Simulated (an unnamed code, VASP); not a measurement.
**AlGa3As4: VASP beside the unnamed code**

```
Al Ga As
1.0
     0.00000   -2.86579   -2.86579
     2.86579    5.73159   -2.86579
     5.73159   -2.86579    2.86579
Al Ga As
1 3 4
Direct
  0.75000 0.50000 0.25000
  0.50000 0.00000 0.50000
  0.25000 0.50000 0.75000
  0.00000 0.00000 0.00000
  0.93750 0.87500 0.31250
  0.68750 0.37500 0.56250
  0.43750 0.87500 0.81250
  0.18750 0.37500 0.06250
```

Alike in both runs: task single point; functional PBEsol; k mesh 6 × 6 × 4; occupations gaussian, width 0.1 eV; no spin polarisation.

|  | VASP | unnamed code |
| --- | --- | --- |
| version | VASP 6.6.1 | unnamed code |
| potentials or method | VASP PAW PBE potentials, release 64 (Al, Ga_d, As) | scalar-relativistic, plane waves, PAW |
| plane-wave cutoff (eV) | 500 | 420 |
| valence electrons in the cell | 62 | 102 |

|  | VASP | unnamed code | unnamed code less VASP |
| --- | --- | --- | --- |
| gap on the k mesh at the Fermi level (eV) | 0.45 | 0.44 | -0.011 |
| least direct gap on the mesh (eV) | 0.45 | 0.44 | -0.011 |
| pressure (GPa) | -2.2 | -2.3 | -0.14 |
| traceless stress, the component that is largest in VASP (GPa) | -0.07 | -0.07 | 0.000 |
| rms of the force components (eV/Å) | 0.014 | 0.013 | -0.0004 |

VASP's potentials were made for PBE, not for PBEsol. Atom by atom the forces differ by 0.002 eV/Å (rms over components). VASP's potentials hold 62 valence electrons a cell and the unnamed code's 102, so a difference there can come from the potentials and not from the codes.

Cost of the runs:

- unnamed code: 16 s of wall time on 4 threads of an Intel Xeon at 2.7 GHz, started by `dft run input.yaml --threads 4 --pin off --max-ram 10240MiB --backend cpu --events-out ev --progress --plain --runs-dir out`.

Each time is that of a single run on a shared host, so it is rough. A time includes anything else that the run computed. The unnamed code was a development build. These times show the scale of the cost.
